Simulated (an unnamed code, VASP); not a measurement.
## Two plane-wave programs on BiTe

```
CELL_PARAMETERS angstrom
0.00000 3.13384 3.44722
3.13384 0.00000 3.44722
3.13384 3.13384 0.00000
ATOMIC_POSITIONS crystal
Bi 0.00000 0.00000 0.00000
Te 0.50000 0.50000 0.50000
```

Alike in both runs: task single point; functional PBE; k mesh 14 × 14 × 14; occupations gaussian, width 0.15 eV; no spin polarisation.

|  | VASP | unnamed code |
| --- | --- | --- |
| version | VASP 6.6.1 | unnamed code |
| potentials or method | VASP PAW PBE potentials, release 64 (Bi_d, Te) | scalar-relativistic, plane waves, PAW |
| plane-wave cutoff (eV) | 520 | 420 |
| valence electrons in the cell | 21 | 31 |

The unnamed code gave:

```
gap on the k mesh at the Fermi level (eV)                     : none
pressure (GPa)                                                : 1.6
traceless stress, the component that is largest in VASP (GPa) : -4.75
```

**Question.** What did VASP give for the same quantities?

**Answer.** gap on the k mesh at the Fermi level (eV): none; pressure (GPa): 1.5; traceless stress, the component that is largest in VASP (GPa): -4.73.

A gap of «none» marks a metal or a gap that the smearing closes. VASP's potentials hold 21 valence electrons a cell and the unnamed code's 31, so a difference there can come from the potentials and not from the codes.

Spin-orbit coupling is off throughout.

Cost of the runs:

|  | VASP | unnamed code |
| --- | --- | --- |
| wall time | not given | 20 s |
| run on | 1 core | 1 thread |
| processor | AMD EPYC 9R45 (Zen 5) | Intel Xeon Platinum 8259CL (Skylake/Cascade Lake) |
| launch command | `mpirun -np 1 vasp_std > vasp.out` | `dft run input.yaml --threads 1 --pin off --max-ram 2560MiB --backend cpu --events-out ev --progress --plain --runs-dir out` |

Each time is that of a single run on a host shared with other jobs, which can slow it. A run may also have computed things that aren't shown. The unnamed code was a development build. These times show the scale of the cost.
